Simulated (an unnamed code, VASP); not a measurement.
# SiSn4: VASP beside the unnamed code

```
CELL_PARAMETERS angstrom
3.92040 -4.46445 0.00000
3.92040 4.46445 0.00000
0.00000 0.00000 3.86869
ATOMIC_POSITIONS crystal
Si 0.50000 0.50000 0.50000
Sn 0.80879 0.19121 0.50000
Sn 0.24461 0.24461 0.00000
Sn 0.75539 0.75539 0.00000
Sn 0.19121 0.80879 0.50000
```

Change from the starting cell: species swapped into the FeCl4 type (Cmmm, No. 65).

Alike in both runs: functional PBE; k mesh 6 × 6 × 10; occupations gaussian, width 0.1 eV; no spin polarisation.

The unnamed code relaxed the structure, and its values are those at the end. VASP's run is a single point on that final structure, the one shown.

|  | VASP | unnamed code |
| --- | --- | --- |
| version | VASP 6.6.1 | unnamed code |
| potentials or method | VASP PAW PBE potentials, release 64 (Si, Sn_d) | scalar-relativistic, plane waves, PAW |
| plane-wave cutoff (eV) | 520 | 420 |
| valence electrons in the cell | 60 | 60 |

```csv
,VASP,unnamed code,unnamed code less VASP
gap on the k mesh at the Fermi level (eV),none,none,-
pressure (GPa),-0.1,0.0,+0.06
```

A gap of «none» marks a metal or a gap that the smearing closes.

How long it took:

- unnamed code: 100 s of wall time on 1 thread of an Intel Xeon Platinum 8488C (Sapphire Rapids), started by `dft run input.yaml --threads 1 --pin off --max-ram 2560MiB --backend cpu --events-out ev --progress --plain --runs-dir out`.

Each time is that of a single run on a shared host, so it is rough. The unnamed code's time covers its whole relaxation, of 6 steps. The unnamed code was a development build. These times show the scale of the cost.
